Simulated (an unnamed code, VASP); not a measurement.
## CrO2 in VASP and in the unnamed code

```
CELL_PARAMETERS angstrom
2.60919 0.00000 0.00000
-1.30460 2.25963 0.00000
0.00000 0.00000 5.26347
ATOMIC_POSITIONS crystal
Cr 0.00000 0.00000 0.00000
O 0.33333 0.66667 0.21968
O 0.33333 0.66667 0.78032
```

Alike in both runs: functional PBE; dispersion D3(BJ); k mesh 18 × 18 × 8; occupations gaussian, width 0.01 eV; no spin polarisation.

The unnamed code relaxed the structure, and its values are those at the end. VASP's run is a single point on that final structure, the one shown.

```csv
,VASP,unnamed code
version,VASP 6.6.1,unnamed code
potentials or method,"VASP PAW PBE potentials, release 64 (Cr_sv, O)","scalar-relativistic, plane waves, PAW"
plane-wave cutoff (eV),700,420
valence electrons in the cell,26,26
```

```csv
,VASP,unnamed code,unnamed code less VASP
gap on the k mesh at the Fermi level (eV),0.20,0.21,+0.011
least direct gap on the mesh (eV),1.45,1.45,+0.005
pressure (GPa),-0.3,0.0,+0.31
rms of the force components (eV/Å),0.007,0.000,-0.0068
```

Run times:

- unnamed code: 54 s of wall time on 1 thread of an Arm Neoverse V2, started by `dft run input.yaml --threads 1 --pin off --max-ram 2560MiB --backend cpu --events-out ev --progress --plain --runs-dir out`.

Each run was timed once on a host shared with other jobs, which can slow it. The unnamed code's time covers its whole relaxation, of 5 steps. The unnamed code was a development build. These times show the scale of the cost.
